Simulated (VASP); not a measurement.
# C (Fmmm) in VASP: notebook

C is run at these levels: PBEsol; tasks: single point.

Program: VASP 6.6.1. These are calculated values, not measurements. Logs are shortened: lines on timing, memory, paths and dates and some standing lists are left out, and cuts for length are marked.

## (1) The cell of the first run

The structure is orthorhombic, space group Fmmm (No. 69). Conventional cell: a = 2.379 Å, b = 4.121 Å, c = 7.135 Å, α = 90.00°, β = 90.00°, γ = 90.00°. C (site symmetry m2m) has 3 C at 1.37 Å within 1.8 Å.

## (2) Single point, PBEsol

INCAR

```
SYSTEM = C
ALGO = Normal
EDIFF = 1E-6
ENCUT = 600
GGA = PS
GGA_COMPAT = .False.
ISIF = 2
ISMEAR = 0
LASPH = .True.
LCHARG = .False.
LREAL = .False.
LWAVE = .False.
NBANDS = 11
NELM = 120
PREC = Accurate
SIGMA = 0.05
```

KPOINTS

```
k-points
0
Gamma
  14 14 14
  0 0 0
```

POSCAR

```
C
1.0
    0.0000000000      2.0604872342      3.5676362887
    1.1895995880      0.0000000000      3.5676362887
    1.1895995880      2.0604872342      0.0000000000
C
2
Direct
    0.1666700000      0.8333300000      0.1666700000
    0.8333300000      0.1666700000      0.8333300000
```

Potentials or basis: VASP PAW PBE potentials, release 64 (C).

Launch:

```
cat potpaw_PBE.64/C/POTCAR > POTCAR
mpirun -np 1 vasp_std > vasp.out
```

OUTCAR:

```text
SYSTEM = C
   EDIFF = 1E-6
   ENCUT = 600
   GGA = PS
   ISIF = 2
   ISMEAR = 0
   LASPH = .True.
   LREAL = .False.
   NELM = 120
   PREC = Accurate

 ion  position               nearest neighbor table
   1  0.167  0.833  0.167-   2 1.37   2 1.37   2 1.37
   2  0.833  0.167  0.833-   1 1.37   1 1.37   1 1.37

  LATTYP: Found a face centered orthorhombic cell.
 ALAT       =     2.3791991760
 B/A-ratio  =     1.7320846905
 C/A-ratio  =     2.9990228012

  Lattice vectors:

 A1 = (   0.0000000000,   2.0604872342,   3.5676362887)
 A2 = (   1.1895995880,   0.0000000000,   3.5676362887)
 A3 = (   1.1895995880,   2.0604872342,   0.0000000000)

Analysis of symmetry for initial positions (statically):
=====================================================================
 Subroutine PRICEL returns:
 Original cell was already a primitive cell.

 Routine SETGRP: Setting up the symmetry group for a
 face centered orthorhombic supercell.

 Subroutine GETGRP returns: Found  8 space group operations
 (whereof  8 operations were pure point group operations)
 out of a pool of  8 trial point group operations.

The static configuration has the point symmetry D_2h.

Analysis of symmetry for dynamics (positions and initial velocities):
=====================================================================
 Subroutine PRICEL returns:
 Original cell was already a primitive cell.

 Routine SETGRP: Setting up the symmetry group for a
 face centered orthorhombic supercell.

 Subroutine GETGRP returns: Found  8 space group operations
 (whereof  8 operations were pure point group operations)
 out of a pool of  8 trial point group operations.

The dynamic configuration has the point symmetry D_2h.

 Subroutine INISYM returns: Found  8 space group operations
 (whereof  8 operations are pure point group operations),
 and found     1 'primitive' translations

----------------------------------------------------------------------------------------

                                     Primitive cell

  volume of cell :      17.4897

  direct lattice vectors                    reciprocal lattice vectors
     0.000000000  2.060487234  3.567636289    -0.420309493  0.242661052  0.140148816
     1.189599588  0.000000000  3.567636289     0.420309493 -0.242661052  0.140148816
     1.189599588  2.060487234  0.000000000     0.420309493  0.242661052 -0.140148816
[... 90 lines left out ...]
   ISIF   =      2    stress and relaxation
   ISYM   =      2    0-nonsym 1-usesym 2-fastsym
   POTIM  = 0.5000    time-step for ionic-motion
   TEBEG  =    0.0;   TEEND  =   0.0 temperature during run
   PSTRESS=    0.0 pullay stress
   NELECT =       8.0000    total number of electrons
   NUPDOWN=      -1.0000    fix difference up-down
   EMIN   =  10.00;   EMAX   =-10.00  energy-range for DOS
   EFERMI =   0.00;   METHOD = LEGACY
   ISMEAR =     0;   SIGMA  =   0.05  broadening in eV -4-tet -1-fermi 0-gaus
   EFERMI_NEDOS =   21; number of points for ismear=-14 and -15
   IALGO  =     38    algorithm
   IMIX   =      4    mixing-type and parameters
     AMIX     =   0.40;   BMIX     =  1.00
     AMIX_MAG =   1.60;   BMIX_MAG =  1.00
  volume/ion in A,a.u.               =       8.74        59.01
  Fermi-wavevector in a.u.,A,eV,Ry     =   1.261376  2.383654 21.647797  1.591068
  Thomas-Fermi vector in A             =   2.394838
   LORBIT       =      0    0 simple, 1 ext, 2 COOP (PROOUT), +10 PAW based schemes
   GGA     = PS    functional components
   LHFCALC =     F    Hartree Fock is set to
   AEXX    =    0.0000 exact exchange contribution
   IVDW    =     0    specifies the selected vdW correction
   LEPSILON=     F    determine dielectric tensor
   LRPA    =     F    only Hartree local field effects (RPA)
 non-spin polarized calculation
 Gauss-broadening in eV      SIGMA  =   0.05
  energy-cutoff  :      600.00
  volume of cell :       17.49
 maximum number of plane-waves:       596
 NGX is ok and might be reduce to    36

 number of electron       8.0000000 magnetization

 Free energy of the ion-electron system (eV)
  ---------------------------------------------------
  ext. energy  EPLUGINS =         0.00000000
  ---------------------------------------------------
  free energy    TOTEN  =       -19.12767257 eV

  energy without entropy =      -19.12767257  energy(sigma->0) =      -19.12767257

 E-fermi :   4.7768     XC(G=0): -10.3111

 val. band max:        4.5150698901   @ k =   0.5000  -0.1429   0.3571
 cond. band min:       5.2367688856   @ k =  -0.0714   0.2857   0.2857
 fundamental gap:      0.7216989956
 Fermi energy:         4.7767629847

 k-point     1 :       0.0000    0.0000    0.0000
  band No.  band energies     occupation
      1     -15.7173      2.00000
      2      -2.9490      2.00000
      3       1.7836      2.00000
      4       1.7943      2.00000
      5       7.9321      0.00000
      6      13.7368      0.00000
      7      13.7732      0.00000
      8      17.4959      0.00000
      9      19.9075      0.00000
     10      28.1754      0.00000
     11      28.4319      0.00000
[... 309 lines left out ...]
 k-point    24 :       0.2857    0.1429    0.0000
  band No.  band energies     occupation
      1     -15.1367      2.00000
      2      -2.9234      2.00000
      3      -0.0490      2.00000
      4       0.7959      2.00000
      5      10.2123      0.00000
      6      13.9062      0.00000
      7      15.6842      0.00000
      8      15.8915      0.00000
      9      20.6384      0.00000
     10      25.1041      0.00000
     11      29.5684      0.00000

 [... further k-points ...]

------------------------ aborting loop because EDIFF is reached ----------------------------------------

  FORCE on cell =-STRESS in cart. coord.  units (eV):
  Direction    XX          YY          ZZ          XY          YZ          ZX
  --------------------------------------------------------------------------------------
  -------------------------------------------------------------------------------------
  Total        4.9682659      4.9713271     -0.0082064     -0.0000000      0.0000000      0.0000000
  in kB      455.1285875    455.4090119     -0.7517637     -0.0000000      0.0000000      0.0000000
  external PRESSURE =     303.2619452 kB  Pullay stress =       0.0000000 kB

 VOLUME and BASIS-vectors are now :
 -----------------------------------------------------------------------------
  energy-cutoff  :      600.00
  volume of cell :       17.49
      direct lattice vectors                 reciprocal lattice vectors
     0.000000000  2.060487234  3.567636289    -0.420309493  0.242661052  0.140148816
     1.189599588  0.000000000  3.567636289     0.420309493 -0.242661052  0.140148816
     1.189599588  2.060487234  0.000000000     0.420309493  0.242661052 -0.140148816

 POSITION                                       TOTAL-FORCE (eV/Angst)
 -----------------------------------------------------------------------------------
      1.18960      0.68684      3.56764         0.000000      0.015199      0.000000
      1.18960      3.43413      3.56764         0.000000     -0.015199      0.000000
 -----------------------------------------------------------------------------------
    total drift:                               -0.000000     -0.000000     -0.000000

  FREE ENERGIE OF THE ION-ELECTRON SYSTEM (eV)
  ---------------------------------------------------
  free  energy   TOTEN  =       -19.1276725652 eV

  energy  without entropy=      -19.1276725652  energy(sigma->0) =      -19.12767257
```

stdout:

```text
POSCAR found type information on POSCAR C
 POSCAR found :  1 types and       2 ions
 scaLAPACK will be used
 -----------------------------------------------------------------------------
|                                                                             |
|                                                                             |
|     You enforced a specific xc type in the INCAR file but a different       |
|     I HOPE YOU KNOW WHAT YOU ARE DOING!                                     |
|                                                                             |
 -----------------------------------------------------------------------------

 LDA part: xc-table for (Slater+PW92), standard interpolation
 POSCAR, INCAR and KPOINTS ok, starting setup
 FFT: planning ... GRIDC
 FFT: planning ... GRID_SOFT
 FFT: planning ... GRID
 WAVECAR not read
 entering main loop
```

It took 2.8 min on 1 thread of Oxide Virtual Turin-like, shared host; peak memory 0.18 GiB.

What came out:

```
Free energy   : -19.1277 eV
Pressure      : 30.3 GPa
Largest force : 0.015 eV/Å
```

Forces in eV/Å, atoms in the order of the input:
```
C    0.000  0.015  0.000
C    0.000 -0.015  0.000
```

Caveat: the stress differs along the axes, from -0 to 46 GPa; this functional lacks dispersion, which binds layers or chains, so the pressure and a relaxed spacing across them are unreliable; the PAW data sets were made with another functional, which shifts forces and pressure a little.

## (3) Single point, PBEsol

INCAR

```
PREC = Accurate
ENCUT = 600
EDIFF = 1E-6
ISMEAR = 0
SIGMA = 0.05
LREAL = F
LASPH = T
NELM = 120
ALGO = Normal
ISIF = 2
LWAVE = F
LCHARG = F
GGA = PS
NBANDS = 11
GGA_COMPAT = F
```

KPOINTS

```
regular mesh
0
Gamma
  14 14 14
```

POSCAR

```
C
1.0
    0.0000000000      2.0926875483      3.4586900833
    1.2081900843      0.0000000000      3.4586900833
    1.2081900843      2.0926875483      0.0000000000
C
2
Direct
    0.1666700000      0.8333300000      0.1666700000
    0.8333300000      0.1666700000      0.8333300000
```

Potentials or basis: VASP PAW PBE potentials, release 64 (C).

Launch:

```
cat potpaw_PBE.64/C/POTCAR > POTCAR
mpirun -np 1 vasp_std > vasp.out
```

It took 2.1 min on 1 thread of Oxide Virtual Turin-like, shared host; peak memory 0.17 GiB.

It converged, with:

- Free energy: -19.2441 eV
- Pressure: 15.8 GPa
- Largest force: 0.023 eV/Å

Forces on the atoms (eV/Å):
```
C    0.000  0.023  0.000
C    0.000 -0.023  0.000
```

Stress tensor (GPa, compression positive):
```
23.41  0.00  0.00
 0.00 23.45  0.00
 0.00  0.00  0.54
```

Caveat: the stress differs along the axes, from 1 to 23 GPa; this functional lacks dispersion, which binds layers or chains, so the pressure and a relaxed spacing across them are unreliable; the PAW data sets were made with another functional, which shifts forces and pressure a little.

## (4) Single point, PBEsol, collinear spin

INCAR

```
PREC     = Accurate       # precision mode
ENCUT    = 600            # plane-wave cutoff, eV
EDIFF    = 1E-6           # SCF threshold, eV
ISMEAR   = 0              # smearing method
SIGMA    = 0.05           # smearing width, eV
LREAL    = False          # projectors in reciprocal space
LASPH    = True           # aspherical terms in the spheres
NELM     = 200            # most SCF steps
ALGO     = Normal         # electronic algorithm
ISIF     = 2              # what is computed and relaxed
LWAVE    = False          # write WAVECAR
LCHARG   = False          # write CHGCAR
ISPIN    = 2              # spin polarisation
MAGMOM   = 0.2 0.2        # initial moments
LORBIT   = 11             # projections on sites
GGA      = PS             # functional
NBANDS   = 15             # bands
GGA_COMPAT= False
```

KPOINTS is that of step 3.

POSCAR

```
C
1.0
    0.0000000000      2.1561406074      3.2581139650
    1.2448240084      0.0000000000      3.2581139650
    1.2448240084      2.1561406074      0.0000000000
C
2
Direct
    0.1666700000      0.8333300000      0.1666700000
    0.8333300000      0.1666700000      0.8333300000
```

Launch:

```
cat potpaw_PBE.64/C/POTCAR > POTCAR
mpirun -np 1 vasp_std > vasp.out
```

It took 5.6 min on 1 thread of Oxide Virtual Turin-like, shared host; peak memory 0.26 GiB.

Results (log left out):

```
Free energy                                           : -19.2600 eV
Pressure                                              : -9.2 GPa
Largest force                                         : 0.041 eV/Å
Net moment                                            : 0.00 μB per cell
Valence electrons inside the program's atomic spheres : C 2.60
```

Forces in eV/Å, atoms in the order of the input:
```
C    0.000  0.041  0.000
C    0.000 -0.041  0.000
```

Stress tensor (GPa, compression positive):
```
-15.13   0.00   0.00
  0.00 -15.18   0.00
  0.00   0.00   2.75
```

Caveat: the stress differs along the axes, from -15 to 3 GPa; this functional lacks dispersion, which binds layers or chains, so the pressure and a relaxed spacing across them are unreliable; the PAW data sets were made with another functional, which shifts forces and pressure a little.

## (5) Single point, PBEsol, non-collinear spin, zero start, spin-orbit coupling

INCAR

```
  PREC = Accurate
  ENCUT = 600
  EDIFF = 1E-6
  ISMEAR = 0
  SIGMA = 0.05
  LREAL = False
  LASPH = True
  NELM = 200
  ALGO = Normal
  ISIF = 2
  LWAVE = False
  LCHARG = False
  MAGMOM = 0 0 0 0 0 0
  LORBIT = 11
  LSORBIT = True
  GGA_COMPAT = False
  LORBMOM = True
  GGA = PS
  NBANDS = 20
```

KPOINTS

```
Automatic mesh
0
Gamma
  14 14 14
```

POSCAR

```
C
1.0
    0.0000000000      2.1869467782      3.1669703753
    1.2626096115      0.0000000000      3.1669703753
    1.2626096115      2.1869467782      0.0000000000
C
2
Direct
    0.1666700000      0.8333300000      0.1666700000
    0.8333300000      0.1666700000      0.8333300000
```

Launch:

```
cat potpaw_PBE.64/C/POTCAR > POTCAR
mpirun -np 1 vasp_ncl > vasp.out
```

Run time: 8.2 min. Hardware: 1 thread of Oxide Virtual Turin-like, shared host; peak memory 0.35 GiB.

The run converged. Its results:

- Free energy: -19.1770 eV
- Pressure: -19.7 GPa
- Largest force: 0.030 eV/Å
- Net moment: 0.00 μB per cell
- Valence electrons inside the program's atomic spheres: C 2.55

Forces in eV/Å, atoms in the order of the input:
```
C    0.000  0.030  0.000
C    0.000 -0.030  0.000
```

Stress tensor (GPa, compression positive):
```
-31.42   0.00   0.00
  0.00 -31.95   0.00
  0.00   0.00   4.28
```

Moments on the atoms (μB; x, y, z):
```
C   0.00 0.00 0.00
C   0.00 0.00 0.00
```

Caveat: the stress differs along the axes, from -32 to 4 GPa; this functional lacks dispersion, which binds layers or chains, so the pressure and a relaxed spacing across them are unreliable; the PAW data sets were made with another functional, which shifts forces and pressure a little.

## (6) The runs side by side

```csv
spin,cell,pressure (GPa),moment (μB),largest force (eV/Å)
off,"a = 4.120, b = 3.761, c = 2.379 Å, angles 80.9, 64.3, 34.8°, 2 atoms",30.3,-,0.02
off,"a = 4.043, b = 3.664, c = 2.416 Å, angles 80.5, 63.4, 36.1°, 2 atoms",15.8,-,0.02
collinear,"a = 3.907, b = 3.488, c = 2.490 Å, angles 79.7, 61.4, 38.8°, 2 atoms",-9.2,0.00,0.04
"non-collinear, zero start, SOC","a = 3.849, b = 3.409, c = 2.525 Å, angles 79.3, 60.5, 40.1°, 2 atoms",-19.7,0.00,0.03
```

Alike in all rows: task single point; level PBEsol; potentials or basis VASP PAW PBE potentials, release 64 (C); k mesh 14 × 14 × 14; cutoff (eV) 600; smearing gaussian 0.05 eV.

Caveats: this functional lacks dispersion, which binds layers or chains, so the pressure and a relaxed spacing across them are unreliable; the PAW data sets were made with another functional, which shifts forces and pressure a little; the stress differs along the axes, from -0 to 46 GPa (at least some runs); the stress differs along the axes, from 1 to 23 GPa (at least some runs); the stress differs along the axes, from -15 to 3 GPa (at least some runs); the stress differs along the axes, from -32 to 4 GPa (at least some runs).

Total energies depend on the potentials used, so only differences within one code and one set of settings carry meaning.
